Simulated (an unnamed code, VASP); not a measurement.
Cd5B3ClO9 in VASP and in the unnamed code

```
Cd B Cl O
1.0
     4.08600   -8.03050    0.00000
     4.08600    8.03050    0.00000
    -0.56107    0.00000    3.42849
Cd B Cl O
5 3 1 9
Cartesian
  6.7289 -2.0570 1.9418
  6.7289 2.0570 1.9418
  3.4695 2.8236 3.1279
  3.4695 -2.8236 3.1279
  2.1728 0.0000 1.0632
  4.5290 0.0000 3.3386
  5.2902 -4.8439 1.1554
  5.2902 4.8439 1.1554
  0.0026 0.0000 2.4398
  5.7078 -1.2243 0.0667
  5.7078 1.2243 0.0667
  3.1884 0.0000 2.9977
  2.3274 2.3561 1.1883
  2.3274 -2.3561 1.1883
  4.1486 5.1345 0.4295
  4.1486 -5.1345 0.4295
  5.2681 -3.6831 1.9035
  5.2681 3.6831 1.9035
```

Alike in both runs: task electric field gradients; functional LDA; k mesh 4 × 4 × 7; occupations fermi-dirac, width 0.02 eV; no spin polarisation.

```csv
,VASP,unnamed code
version,VASP 6.6.1,unnamed code
potentials or method,"VASP PAW LDA potentials, release 64 (Cd_sv_GW, B, Cl, O)","plane-wave PAW, scalar-relativistic"
plane-wave cutoff (eV),520,420
valence electrons in the cell,170,170
```

|  | VASP | unnamed code | unnamed code less VASP |
| --- | --- | --- | --- |
| gap on the k mesh at the Fermi level (eV) | 1.84 | 1.82 | -0.021 |
| rms of the force components (eV/Å) | 0.059 | 0.070 | +0.0112 |
| size of Vzz on the site where it differs most (V/Å²) | 33.0 | 26.3 | -6.70 |

LDA's correlation is that of Perdew and Zunger in VASP and of Perdew and Wang (1992) in the unnamed code. Atom by atom the forces differ by 0.036 eV/Å (rms over components).

Cost of the runs:

- unnamed code: 125 s of wall time on 1 thread of an Intel Xeon Platinum 8375C (Ice Lake), started by `dft run input.yaml --threads 1 --pin off --max-ram 3072MiB --backend cpu --events-out ev --progress --plain --runs-dir out`.

Each time is that of a single run on a host shared with other jobs, which can slow it. A time includes anything else that the run computed. The unnamed code was a development build. These times show the scale of the cost.
